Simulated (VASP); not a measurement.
The system is ReBr2.

```
Re Br
1.0
     0.00000    3.30360    3.30360
     3.30360    0.00000    3.30360
     3.30360    3.30360    0.00000
Re Br
1 2
Direct
  0.00000 0.00000 0.00000
  0.25000 0.25000 0.25000
  0.75000 0.75000 0.75000
```

```yaml
Program: VASP 6.6.1
Task: relaxation of cell and atoms
Functional: PBE
Potentials_or_basis: VASP PAW PBE potentials, release 64 (Re, Br)
Cutoff: 600 eV
k_mesh: 4 × 4 × 4
Occupations: gaussian, width 0.1 eV
Spin: collinear spin
Starting_moments: "[0.19, 0.0, 0.0] μB"
```

At the start: pressure -9.4 GPa; volume 24.04 Å³/atom.

Problem. How do energy, volume and symmetry change on relaxing?

Solution. Over 3 steps the energy falls by 106.3 meV/atom and the volume is 20.89 Å³/atom (-13.1 %); space group Fm-3m (No. 225, to 0.1 Å) before and after; moment 0.73 μB per cell.

The path:
| step | energy change (eV) | largest force (eV/Å) | pressure (GPa) | volume (Å³) |
| --- | --- | --- | --- | --- |
| 1 | 0.0000 | 0.0000 | -9.35 | 72.11 |
| 2 | -0.2240 | 0.0000 | 7.85 | 58.43 |
| 3 | -0.3189 | 0.0000 | -0.10 | 62.67 |

Final structure:
```
Re Br
1.0
     0.00000    3.15261    3.15261
     3.15261    0.00000    3.15261
     3.15261    3.15261    0.00000
Re Br
1 2
Cartesian
  0.0000 0.0000 0.0000
  1.5763 1.5763 1.5763
  4.7289 4.7289 4.7289
```

Caveat: the k points lie up to 0.43 Å⁻¹ apart in the final cell.

The PBE cell relaxation behind this (3 atoms in its input) took 4.1 min (wall time) on one MPI rank of Intel Xeon 8259CL. Command: `mpirun -np 1 vasp_std > vasp.out`. The host was shared with other jobs, which can slow a run.
